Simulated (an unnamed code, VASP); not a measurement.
## Ba in VASP and in the unnamed code

POSCAR

```
Ba
1.0
    1.9256750000     -3.5952500000      0.0000000000
    1.9256750000      3.5952500000      0.0000000000
    0.0000000000      0.0000000000      5.8710000000
Ba
1
Direct
    0.0000000000      0.0000000000      0.0000000000
```

The input INCAR.step1:

```
PREC     = Accurate       # precision mode
ENCUT    = 520            # plane-wave cutoff, eV
ISMEAR   = 0              # smearing method
SIGMA    = 0.15           # smearing width, eV
LREAL    = False          # projectors in reciprocal space
LASPH    = True           # aspherical terms in the spheres
NELM     = 60             # most SCF steps
NBANDS   = 11             # bands
GGA      = PE             # functional
ALGO     = Normal         # electronic algorithm
EDIFF    = 1E-4           # SCF threshold, eV
LWAVE    = True           # write WAVECAR
LCHARG   = False          # write CHGCAR
```

File INCAR.step2:

```
PREC     = Accurate       # precision mode
ENCUT    = 520            # plane-wave cutoff, eV
EDIFF    = 1E-6           # SCF threshold, eV
ISMEAR   = 0              # smearing method
SIGMA    = 0.15           # smearing width, eV
LREAL    = False          # projectors in reciprocal space
LASPH    = True           # aspherical terms in the spheres
NELM     = 60             # most SCF steps
ALGO     = Normal         # electronic algorithm
ISIF     = 2              # what is computed and relaxed
LWAVE    = False          # write WAVECAR
LCHARG   = False          # write CHGCAR
METAGGA  = R2SCAN         # meta-GGA
LMIXTAU  = True         
NBANDS   = 11             # bands
ISTART   = 1
```

The input KPOINTS:

```
regular mesh
0
Gamma
  14 14 8
```

Input for the unnamed code:

```yaml
crystal:
  lattice:
    - [1.925675, -3.59525, 0.0]
    - [1.925675, 3.59525, 0.0]
    - [0.0, 0.0, 5.871]
  atoms:
    - { symbol: Ba, position: [0.0, 0.0, 0.0] }
basis:
  ecutwfc: 500
kpoints:
  mp_grid: { grid: [14, 14, 8] }
hamiltonian:
  xc: r2scan
scf:
  occupations: { method: gaussian, width: 0.15 }
output:
  forces: true
  stress: true
  eigenvalues: true
```

Change from the starting cell: strain -0.015 along x and y, +0.030 along z, atoms carried along.

Alike in both runs: task single point; functional r2SCAN; k mesh 14 × 14 × 8; occupations gaussian, width 0.15 eV; no spin polarisation.

|  | VASP | unnamed code |
| --- | --- | --- |
| version | VASP 6.6.1 | unnamed code |
| potentials or method | VASP PAW PBE potentials, release 64 (Ba_sv) | scalar-relativistic, plane waves, PAW |
| plane-wave cutoff (eV) | 520 | 500 |
| valence electrons in the cell | 10 | 10 |

The unnamed code gave:

| Quantity | Value |
| --- | --- |
| gap on the k mesh at the Fermi level (eV) | none |
| pressure (GPa) | 0.9 |
| traceless stress, the component that is largest in VASP (GPa) | -3.16 |

Problem. Estimate VASP's values.

Solution. gap on the k mesh at the Fermi level (eV): none; pressure (GPa): 0.9; traceless stress, the component that is largest in VASP (GPa): -3.24.

VASP's potentials were made for PBE, not for r2SCAN. A gap of «none» marks a metal or a gap that the smearing closes.

Spin-orbit coupling is off throughout.

How long it took:

- unnamed code: 44 s of wall time on 1 thread of an Arm Neoverse V1, started by `dft run input.yaml --threads 1 --pin off --max-ram 2560MiB --backend cpu --events-out ev --progress --plain --runs-dir out`.

Each run was timed once on a host shared with other jobs, which can slow it. A run may also have computed things that aren't shown. The unnamed code was a development build.
